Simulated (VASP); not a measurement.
Crystal: MgO.

```
Mg O
1.0
    -4.25438    4.25438    4.25438
     4.25438   -4.25438    4.25438
     4.25438    4.25438   -4.25438
Mg O
16 16
Direct
  0.00000 0.00000 0.00000
  0.00000 0.25000 0.75000
  0.00000 0.50000 0.50000
  0.00000 0.75000 0.25000
  0.25000 0.00000 0.75000
  0.25000 0.25000 0.50000
  0.25000 0.50000 0.25000
  0.25000 0.75000 0.00000
  0.50000 0.00000 0.50000
  0.50000 0.25000 0.25000
  0.50000 0.50000 0.00000
  0.50000 0.75000 0.75000
  0.75000 0.00000 0.25000
  0.75000 0.25000 0.00000
  0.75000 0.50000 0.75000
  0.75000 0.75000 0.50000
  0.00000 0.00000 0.50000
  0.00000 0.25000 0.25000
  0.00000 0.50000 0.00000
  0.00000 0.75000 0.75000
  0.25000 0.00000 0.25000
  0.25000 0.25000 0.00000
  0.25000 0.50000 0.75000
  0.25000 0.75000 0.50000
  0.50000 0.00000 0.00000
  0.50000 0.25000 0.75000
  0.50000 0.50000 0.50000
  0.50000 0.75000 0.25000
  0.75000 0.00000 0.75000
  0.75000 0.25000 0.50000
  0.75000 0.50000 0.25000
  0.75000 0.75000 0.00000
```

Program: VASP 6.6.1. Alike in all runs: task single point; no spin polarisation; cell as given; k mesh 1 × 1 × 1, shifted; smearing gaussian 0.01 eV.

Question: Order these runs on this cell by their pressure, lowest first.
A. level PBEsol; potentials or basis VASP PAW PBE potentials, release 64 (Mg, O); cutoff (eV) 600
B. level LDA; potentials or basis VASP PAW LDA potentials, release 64 (Mg, O); cutoff (eV) 600
C. level r2SCAN; potentials or basis VASP PAW PBE potentials, release 64 (Mg, O); cutoff (eV) 660

Answer: B (-12.0 GPa), C (-6.8 GPa), A (-4.9 GPa).

Caveats: all runs use coarse meshes; the PAW data sets were made with another functional, which shifts forces and pressure a little (at least some runs).

Wall time of the runs with 32 atoms in the input: LDA single point, 75 s; PBEsol single point, 2.3 min; r2SCAN single point, 9.7 min. They ran on one MPI rank of Intel Xeon 8481C. Launch command: `mpirun -np 1 vasp_std > vasp.out`. Each time covers all that its run computed. The hosts were shared with other jobs, which can slow a run.
